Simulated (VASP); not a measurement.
Set up this calculation in VASP 6.6.1, as the native input.

```
Task                   : single point
Functional             : r2SCAN
Potentials or basis    : VASP PAW PBE potentials, release 64 (Ba_sv)
Cutoff                 : 550 eV
k mesh                 : 6 × 6 × 3
Occupations            : fermi-dirac, width 0.05 eV
Spin                   : no spin polarisation
Dipole correction      : no
Further INCAR settings : ALGO = Normal; EDIFF = 1e-06; NBANDS = 17
```

The system is Ba.

```
Ba
1.0
     4.49056    0.00000    0.00000
    -2.24528    3.88894    0.00000
     0.00000    0.00000    7.45160
Ba
2
Direct
  0.33333 0.66667 0.25000
  0.66667 0.33333 0.75000
```

This isn't the form of Ba at room conditions, which is bcc.

The input as run:

POSCAR

```
Ba
1.0
    4.4905626563      0.0000000000      0.0000000000
   -2.2452813281      3.8889413376      0.0000000000
    0.0000000000      0.0000000000      7.4515962838
Ba
2
Direct
    0.3333333333      0.6666666667      0.2500000000
    0.6666666667      0.3333333333      0.7500000000
```

INCAR.step1

```
ALGO = Normal ; EDIFF = 1E-5
ENCUT = 550 ; GGA = PE
GGA_COMPAT = False ; ISMEAR = -1
LASPH = True ; LCHARG = False
LREAL = False ; LWAVE = True
NBANDS = 17 ; NELM = 120
PREC = Accurate ; SIGMA = 0.05
```

INCAR.step2

```
ALGO = Normal ; EDIFF = 1E-6
ENCUT = 550 ; GGA_COMPAT = False
ISIF = 2 ; ISMEAR = -1
ISTART = 1 ; LASPH = True
LCHARG = False ; LMIXTAU = True
LREAL = False ; LWAVE = False
METAGGA = R2SCAN ; NBANDS = 17
NELM = 120 ; PREC = Accurate
SIGMA = 0.05
```

KPOINTS

```
k-points
0
Gamma
  6 6 3
```

Potentials or basis: VASP PAW PBE potentials, release 64 (Ba_sv).

Command:

```bash
$ cat potpaw_PBE.64/Ba_sv/POTCAR > POTCAR
$ cp INCAR.step1 INCAR
$ mpirun -np 1 vasp_std > vasp.out
$ cp INCAR.step2 INCAR
$ mpirun -np 1 vasp_std > vasp.out
```

It gave:

* Pressure: 0.1 GPa
* Band gap on the k mesh: zero (bands 10 and 11 overlap by 0.42 eV)

Caveat: the PAW data sets were made with another functional, which shifts forces and pressure a little; spin-orbit coupling is left out, which moves the levels of the heavy elements.

Wall time 2.5 min on 1 thread of Intel Xeon 8481C (shared host), peak memory 0.29 GiB.
